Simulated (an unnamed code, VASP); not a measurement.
This is a calculation of NbSn for the unnamed code.

Contents of input.yaml:

```yaml
crystal:
  lattice:
    - [4.0271474588, 0.0, 0.0]
    - [-2.0135737294, 3.4876120091, 0.0]
    - [0.0, 0.0, 5.5249382934]
  atoms:
    - { symbol: Nb, position: [0.0, 0.0, 0.0] }
    - { symbol: Nb, position: [0.0, 0.0, 0.5] }
    - { symbol: Sn, position: [0.33333333, 0.66666667, 0.25] }
    - { symbol: Sn, position: [0.66666667, 0.33333333, 0.75] }
kpoints:
  mp_grid: { grid: [8, 8, 5] }
scf:
  occupations: { method: fermi_dirac, width: 0.05 }
hamiltonian:
  xc: pbe
  pseudopotentials: { kind: all_electron, lapw: { basis_error: 0.001 } }
output:
  forces: true
  stress: true
  eigenvalues: true
```

Potentials or basis: all-electron LAPW, scalar-relativistic.

Command:

```console
$ dft run input.yaml --threads 2 --pin off --max-ram 6144MiB --backend cpu --events-out ev --progress --plain --runs-dir out
```

Q: Translate it to VASP 6.6.1. Potentials there: VASP PAW PBE potentials, release 64 (Nb_sv, Sn_d).

A: As run (the cutoff follows the program's own potentials):

Contents of INCAR:

```
SYSTEM = NbSn
PREC = Accurate ; ENCUT = 590
EDIFF = 1E-6 ; ISMEAR = -1
SIGMA = 0.05 ; LREAL = .FALSE.
LASPH = .TRUE. ; NELM = 300
ALGO = All ; ISIF = 2
LWAVE = .FALSE. ; LCHARG = .TRUE.
GGA = PE ; LVHAR = .TRUE.
NBANDS = 35 ; GGA_COMPAT = .FALSE.
ISEARCH = 1 ; KPAR = 4
```

File KPOINTS:

```
regular mesh
0
G
  8 8 5
  0 0 0
```

Contents of POSCAR:

```
NbSn
1.0
    4.0271474588      0.0000000000      0.0000000000
   -2.0135737294      3.4876120091      0.0000000000
    0.0000000000      0.0000000000      5.5249382934
Nb Sn
2 2
Direct
    0.0000000000      0.0000000000      0.0000000000
    0.0000000000      0.0000000000      0.5000000000
    0.3333333300      0.6666666700      0.2500000000
    0.6666666700      0.3333333300      0.7500000000
```

Potentials or basis: VASP PAW PBE potentials, release 64 (Nb_sv, Sn_d).

Run with:

```sh
$ cat potpaw_PBE.64/Nb_sv/POTCAR potpaw_PBE.64/Sn_d/POTCAR > POTCAR
$ mpirun -np 4 vasp_std > vasp.out
```

Both were run:

|  | VASP | unnamed code | unnamed code less VASP |
| --- | --- | --- | --- |
| gap on the k mesh at the Fermi level (eV) | none | none | - |
| pressure (GPa) | 31.5 | 31.5 | +0.08 |
| traceless stress, the component that is largest in VASP (GPa) | 9.25 | 9.29 | +0.044 |

A gap of «none» marks a metal or a gap that the smearing closes. Both programs put the cell under a high pressure, so it lies far from rest at this level. The unnamed code ran all-electron here, and VASP with PAW potentials.

Time and hardware:

- unnamed code: 18 s of wall time on 2 threads of an Arm Neoverse V2, started by `dft run input.yaml --threads 2 --pin off --max-ram 6144MiB --backend cpu --events-out ev --progress --plain --runs-dir out`.

Each time is that of a single run on a shared host, so it is rough. A time includes anything else that the run computed. The unnamed code was a development build.
